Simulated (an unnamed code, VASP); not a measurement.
# Two plane-wave programs on TiSe

```
CELL_PARAMETERS angstrom
6.57111 0.00000 0.00000
0.00000 3.55579 0.00000
0.00000 0.00000 6.36618
ATOMIC_POSITIONS crystal
Ti 0.00405 0.25000 0.81016
Ti 0.49595 0.75000 0.31016
Ti 0.50405 0.25000 0.68984
Ti 0.99595 0.75000 0.18984
Se 0.21987 0.25000 0.41418
Se 0.28013 0.75000 0.91418
Se 0.71987 0.25000 0.08582
Se 0.78013 0.75000 0.58582
```

Alike in both runs: functional r2SCAN; k mesh 5 × 10 × 6; occupations fermi-dirac, width 0.1 eV; no spin polarisation.

The unnamed code relaxed the structure, and its values are those at the end. VASP's run is a single point on that final structure, the one shown.

|  | VASP | unnamed code |
| --- | --- | --- |
| version | VASP 6.6.1 | unnamed code |
| potentials or method | VASP PAW PBE potentials, release 64 (Ti_sv, Se), cutoff 520 eV | PAW plane waves |
| valence electrons in the cell | 72 | 112 |

|  | VASP | unnamed code | unnamed code less VASP |
| --- | --- | --- | --- |
| pressure (GPa) | -5.2 | -5.5 | -0.30 |
| rms of the force components (eV/Å) | 0.012 | 0.005 | -0.0077 |

VASP's potentials were made for PBE, not for r2SCAN. With one functional, cell and mesh, what is left measures potentials, basis and numerics. VASP's potentials hold 72 valence electrons a cell and the unnamed code's 112, so a difference there can come from the potentials and not from the codes. The unnamed code's warnings: stress scf threshold loose.

Cost of the runs:

- unnamed code: 91 s of wall time on 2 threads of an AMD EPYC 9R45 (Zen 5), started by `dft run input.yaml --threads 2 --pin off --max-ram 5632MiB --backend cpu --events-out ev --progress --plain --runs-dir out`.

Each time is that of a single run on a shared host, so it is rough. The unnamed code's time covers its whole relaxation, of 4 steps. The unnamed code was a development build.
